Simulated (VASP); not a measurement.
Write the native input for VASP 6.6.1 that does the following.

| Quantity | Value |
| --- | --- |
| Task | single point |
| Functional | r2SCAN |
| Potentials or basis | VASP PAW PBE potentials, release 64 (Zn, O) |
| Cutoff | 520 eV |
| k mesh | 6 × 6 × 4 |
| Occupations | gaussian, width 0.01 eV |
| Spin | no spin polarisation |
| Dipole correction | no |
| Further INCAR settings | ALGO = Normal; EDIFF = 1e-06; NBANDS = 26 |

Crystal: ZnO.

```
CELL_PARAMETERS angstrom
3.24389 0.00000 0.00000
-1.62194 2.80928 0.00000
0.00000 0.00000 5.19702
ATOMIC_POSITIONS crystal
Zn 0.33242 0.68030 0.49581
Zn 0.67146 0.34012 0.00585
O 0.65687 0.33523 0.38928
O 0.33020 0.64814 0.87659
```

These files were run (other wordings do the same):

POSCAR

```
ZnO
1.0
    3.2438854323      0.0000000000      0.0000000000
   -1.6219377245      2.8092821949      0.0000000000
    0.0000000000      0.0000000000      5.1970193161
Zn O
2 2
Direct
    0.3324200000      0.6803000000      0.4958100000
    0.6714600000      0.3401200000      0.0058500000
    0.6568700000      0.3352300000      0.3892800000
    0.3302000000      0.6481400000      0.8765900000
```

INCAR.step1

```
SYSTEM = ZnO
PREC = Accurate
ENCUT = 520
ISMEAR = 0
SIGMA = 0.01
LREAL = .FALSE.
LASPH = .TRUE.
NELM = 100
NBANDS = 26
GGA = PE
ALGO = Normal
EDIFF = 1E-4
LWAVE = .TRUE.
LCHARG = .FALSE.
```

INCAR.step2

```
SYSTEM = ZnO
PREC = Accurate
ENCUT = 520
EDIFF = 1E-6
ISMEAR = 0
SIGMA = 0.01
LREAL = .FALSE.
LASPH = .TRUE.
NELM = 100
ALGO = Normal
ISIF = 2
LWAVE = .FALSE.
LCHARG = .FALSE.
METAGGA = R2SCAN
LMIXTAU = .TRUE.
NBANDS = 26
ISTART = 1
```

KPOINTS

```
Automatic mesh
0
G
  6 6 4
  0 0 0
```

Potentials or basis: VASP PAW PBE potentials, release 64 (Zn, O).

Launch:

```bash
$ cat potpaw_PBE.64/Zn/POTCAR potpaw_PBE.64/O/POTCAR > POTCAR
$ cp INCAR.step1 INCAR
$ mpirun -np 1 vasp_std > vasp.out
$ cp INCAR.step2 INCAR
$ mpirun -np 1 vasp_std > vasp.out
```

It gave:

The pressure is 0.8 GPa and the largest force is 0.630 eV/Å. The band gap on the k mesh is 1.23 eV.

Caveat: the PAW data sets were made with another functional, which shifts forces and pressure a little.

Wall time 4.6 min on 1 thread of AMD EPYC 7R13 Processor (Zen 3) (shared host), peak memory 0.19 GiB.
